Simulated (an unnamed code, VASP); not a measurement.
**AlCdO4 in VASP and in the unnamed code**

```xyz
6
Lattice="3.4530 0.0000 0.0000 0.0000 3.4530 0.0000 0.0000 0.0000 6.6048" Properties=species:S:1:pos:R:3 pbc="T T T"
Al    0.0000    0.0000    0.0000
Cd    1.7265    1.7265    3.3024
O     0.0000    0.0000    4.0942
O     1.7265    0.0000    0.0000
O     0.0000    1.7265    0.0000
O     0.0000    0.0000    2.5106
```

Alike in both runs: task single point; functional PBE; k mesh 12 × 12 × 6; occupations gaussian, width 0.1 eV; no spin polarisation.

|  | VASP | unnamed code |
| --- | --- | --- |
| version | VASP 6.6.1 | unnamed code |
| potentials or method | VASP PAW PBE potentials, release 64 (Al, Cd, O) | scalar-relativistic, plane waves, PAW |
| plane-wave cutoff (eV) | 520 | 420 |
| valence electrons in the cell | 39 | 47 |

The unnamed code gave:

| Item | Value |
| --- | --- |
| gap on the k mesh at the Fermi level (eV) | none |
| pressure (GPa) | 0.0 |
| traceless stress, the component that is largest in VASP (GPa) | -0.03 |
| rms of the force components (eV/Å) | 0.003 |

Task: Which values does VASP return?

Result: gap on the k mesh at the Fermi level (eV): none; pressure (GPa): 0.4; traceless stress, the component that is largest in VASP (GPa): -0.23; rms of the force components (eV/Å): 0.038.

Atom by atom the forces differ by 0.041 eV/Å (rms over components). A gap of «none» marks a metal or a gap that the smearing closes. With one functional, cell and mesh, what is left measures potentials, basis and numerics. VASP's potentials hold 39 valence electrons a cell and the unnamed code's 47, so a difference there can come from the potentials and not from the codes.

Cost of the runs:

- unnamed code: 45 s of wall time on 1 thread of an Intel Xeon 6975P-C (Granite Rapids), started by `dft run input.yaml --threads 1 --pin off --max-ram 2048MiB --backend cpu --events-out ev --progress --plain --runs-dir out`.

Each run was timed once on a shared host, so it is rough. A run may also have computed things that aren't shown. The unnamed code was a development build.
